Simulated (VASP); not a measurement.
Input of a VASP 6.6.1 run:

The input INCAR:

```
  PREC = Accurate
  ENCUT = 500
  EDIFF = 1E-6
  ISMEAR = 0
  SIGMA = 0.15
  LREAL = False
  LASPH = True
  NELM = 120
  ALGO = Normal
  ISIF = 2
  LWAVE = False
  LCHARG = False
  GGA = PE
  NBANDS = 44
  GGA_COMPAT = False
```

File KPOINTS:

```
regular mesh
0
Gamma
  3 3 2
```

File POSCAR:

```
Ga3SbSe4
1.0
    5.0296745286      0.0000000000      0.0000000000
    0.0000000000      5.0296745286      0.0000000000
    0.0000000000      0.0000000000      7.6016325997
Ga Sb Se
3 1 4
Direct
    0.0000000000      0.0000000000      0.0000000000
    0.5000000000      0.5000000000      0.6641219394
    0.5000000000      0.5000000000      0.3358780606
    0.0000000000      0.0000000000      0.5000000000
    0.0000000000      0.5000000000      0.7505620499
    0.5000000000      0.0000000000      0.7505620499
    0.0000000000      0.5000000000      0.2494379501
    0.5000000000      0.0000000000      0.2494379501
```

Potentials or basis: VASP PAW PBE potentials, release 64 (Ga_d, Sb, Se).

Launch:

```sh
$ cat potpaw_PBE.64/Ga_d/POTCAR potpaw_PBE.64/Sb/POTCAR potpaw_PBE.64/Se/POTCAR > POTCAR
$ mpirun -np 1 vasp_std > vasp.out
```

(1) Predict the pressure.

(2) What does it give for the band gap on the k mesh?

(3) Predict the largest force.

## Answers

(1) 0.3 GPa.

(2) zero (bands 34 and 35 overlap by 1.38 eV).

(3) 0.044 eV/Å.

Caveat: the k points lie up to 0.42 Å⁻¹ apart, too coarse for converged energies and pressures of a metal; spin-orbit coupling is left out, which moves the levels of the heavy elements.

The PBE single point behind this (8 atoms in its input) took 52 s on one MPI rank of Intel Xeon (Emerald Rapids). The host was shared with other jobs, which can slow a run.
